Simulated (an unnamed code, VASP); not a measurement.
**One calculation of GeW4, two programs**

INCAR

```
SYSTEM = GeW4
ALGO = Normal
EDIFF = 1E-7
EDIFFG = -0.04
ENCUT = 500
GGA = PE
GGA_COMPAT = .FALSE.
IBRION = 2
ISIF = 3
ISMEAR = 0
LASPH = .TRUE.
LCHARG = .FALSE.
LREAL = .FALSE.
LWAVE = .FALSE.
NELM = 120
NELMIN = 4
NSW = 90
PREC = Accurate
SIGMA = 0.1
```

KPOINTS

```
k-points
0
G
  4 4 4
  0 0 0
```

Contents of POSCAR:

```
GeW4
1.0
    4.3569590600      0.0000000000      0.0000000000
    0.0000000000      4.3569590600      0.0000000000
    0.0000000000      0.0000000000      4.3569590600
Ge W
1 4
Direct
    0.0000000000      0.0000000000      0.0000000000
    0.5000000000      0.5000000000      0.5000000000
    0.0000000000      0.5000000000      0.5000000000
    0.5000000000      0.0000000000      0.5000000000
    0.5000000000      0.5000000000      0.0000000000
```

Input for the unnamed code:

```yaml
crystal:
  lattice:
    - [4.35695906, 0.0, 0.0]
    - [0.0, 4.35695906, 0.0]
    - [0.0, 0.0, 4.35695906]
  atoms:
    - { symbol: Ge, position: [0.0, 0.0, 0.0] }
    - { symbol: W, position: [0.5, 0.5, 0.5] }
    - { symbol: W, position: [0.0, 0.5, 0.5] }
    - { symbol: W, position: [0.5, 0.0, 0.5] }
    - { symbol: W, position: [0.5, 0.5, 0.0] }
basis:
  ecutwfc: 420
kpoints:
  mp_grid: { grid: [4, 4, 4] }
hamiltonian:
  xc: pbe
scf:
  occupations: { method: gaussian, width: 0.1 }
  lower_state_search: "off"
output:
  forces: true
  stress: true
  eigenvalues: true
relax:
  adjacent_minimum: "off"
  f_tol: 0.04
  max_steps: 70
  cell: { stress_tol: 0.4 }
```

Change from the starting cell: species swapped into the Mn4N type (Pm-3m, No. 221).

Alike in both runs: task relaxation of cell and atoms; functional PBE; k mesh 4 × 4 × 4; occupations gaussian, width 0.1 eV; no spin polarisation.

|  | VASP | unnamed code |
| --- | --- | --- |
| version | VASP 6.6.1 | unnamed code |
| potentials or method | VASP PAW PBE potentials, release 64 (Ge_d, W_sv) | scalar-relativistic, plane waves, PAW |
| plane-wave cutoff (eV) | 500 | 420 |
| valence electrons in the cell | 70 | 70 |

```tsv
	VASP	unnamed code	unnamed code less VASP
gap on the k mesh at the Fermi level, each at its own relaxed structure (eV)	none	none	-
relaxed volume (Å³/atom)	22.24	22.07	-0.167
relaxed length of the cell vector where the two differ most in proportion (Å)	4.808	4.796	-0.0121
```

A gap of «none» marks a metal or a gap that the smearing closes.

The k mesh is coarse, so the values compare programs but aren't converged. Spin-orbit coupling is off throughout. Noted on VASP's run: the volume moved by over 15 %.

How long it took:

- unnamed code: 16 s of wall time on 1 thread of an Arm Neoverse V1, started by `dft run input.yaml --threads 1 --pin off --max-ram 2560MiB --backend cpu --events-out ev --progress --plain --runs-dir out`.

Each run was timed once on a host shared with other jobs, which can slow it. The unnamed code's time covers its whole relaxation, of 6 steps. The unnamed code was a development build.
